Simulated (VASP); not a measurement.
Here is a VASP 6.6.1 calculation.

Contents of INCAR:

```
SYSTEM = La2AsN
PREC     = Accurate       ! precision mode
ENCUT    = 520            ! plane-wave cutoff, eV
EDIFF    = 1E-6           ! SCF threshold, eV
ISMEAR   = -1             ! smearing method
SIGMA    = 0.02           ! smearing width, eV
LREAL    = .FALSE.        ! projectors in reciprocal space
LASPH    = .TRUE.         ! aspherical terms in the spheres
NELM     = 150            ! most SCF steps
ALGO     = Normal         ! electronic algorithm
ISIF     = 2              ! what is computed and relaxed
LWAVE    = .FALSE.        ! write WAVECAR
LCHARG   = .FALSE.        ! write CHGCAR
LNONCOLLINEAR= .TRUE.         ! non-collinear magnetism
MAGMOM   = 0 0 0 0 0 0 0 0 0 0 0 0 ! initial moments
LORBIT   = 11             ! projections on sites
LSORBIT  = .TRUE.         ! spin-orbit coupling
GGA_COMPAT= .FALSE.      
LORBMOM  = .TRUE.       
LMAXMIX  = 6              ! l up to which the mixer works
GGA      = PE             ! functional
NBANDS   = 46             ! bands
```

KPOINTS

```
regular mesh
0
G
  6 6 4
  0 0 0
```

POSCAR

```
La2AsN
1.0
    4.1169718914      0.0000000000      0.0000000000
    0.0000000000      4.1169718914      0.0000000000
    0.0000000000      0.0000000000      5.8394291549
N La As
1 2 1
Direct
    0.0000000000      0.0000000000      0.0000000000
    0.0000000000      0.0000000000      0.5000000000
    0.5000000000      0.5000000000      0.0000000000
    0.5000000000      0.5000000000      0.5000000000
```

Potentials or basis: VASP PAW PBE potentials, release 64 (N, La, As).

Command:

```sh
$ cat potpaw_PBE.64/N/POTCAR potpaw_PBE.64/La/POTCAR potpaw_PBE.64/As/POTCAR > POTCAR
$ mpirun -np 1 vasp_ncl > vasp.out
```

Q: Predict the pressure.

A: -0.2 GPa.

Q: What does it give for the net moment?

A: 0.00 μB per cell.

Stress tensor (GPa, compression positive):
```
-0.29  0.00  0.00
 0.00 -0.29  0.00
 0.00  0.00 -0.13
```

The PBE single point with spin-orbit coupling behind this (4 atoms in its input) took 5.7 min of wall time on one MPI rank of Intel Xeon 8481C. The host was shared, so the time is rough.
